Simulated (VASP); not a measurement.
Wanted: the native input for a VASP 6.6.1 run.

```yaml
Task: single point
Functional: PBE
Potentials_or_basis: VASP PAW PBE potentials, release 64 (Al, Co)
Cutoff: 520 eV
k_mesh: 21 × 21 × 7
Occupations: gaussian, width 0.15 eV
Spin: no spin polarisation
Dipole_correction: no
Further_INCAR_settings: ALGO = Fast; EDIFF = 1e-07; NBANDS = 27
```

The structure of AlCo lies in POSCAR:

```
AlCo
1.0
    0.0000000000     -2.8519024102      0.0000000000
    0.0000000000      0.0000000000     -2.8519024102
   10.5557072306      0.0000000000      0.0000000000
Al Co
3 3
Direct
    1.0000000000      1.0000000000      0.2026187508
    1.0000000000      1.0000000000      0.4727950969
    1.0000000000      1.0000000000      0.7429714430
    0.5000000000      0.5000000000      0.0675305777
    0.5000000000      0.5000000000      0.3377069238
    0.5000000000      0.5000000000      0.6078832699
```

This cell differs from its parent crystal: the distance across one plane changed.

One way to write it, as run:

INCAR

```
SYSTEM = AlCo
ALGO = Fast ; EDIFF = 1E-7
ENCUT = 520 ; GGA = PE
ISIF = 2 ; ISMEAR = 0
LASPH = .True. ; LCHARG = .False.
LREAL = .False. ; LWAVE = .False.
NBANDS = 27 ; NELM = 80
PREC = Accurate ; SIGMA = 0.15
```

KPOINTS

```
k-points
0
Gamma
  21 21 7
  0 0 0
```

Potentials or basis: VASP PAW PBE potentials, release 64 (Al, Co).

Run with:

```bash
$ cat potpaw_PBE.64/Al/POTCAR potpaw_PBE.64/Co/POTCAR > POTCAR
$ mpirun -np 1 vasp_std > vasp.out
```

It gave:

* Pressure: -5.7 GPa
* Largest force: 0.781 eV/Å
* Band gap on the k mesh: zero (bands 18 and 19 overlap by 0.73 eV)

Caveat: the cell differs from its parent crystal (the distance across one plane changed); the cell stands under tension; the run has no spin polarisation.

Wall time 9.2 min on 1 thread of Intel(R) Xeon(R) 6975P-C (Granite Rapids), with other jobs on the host, peak memory 0.58 GiB.
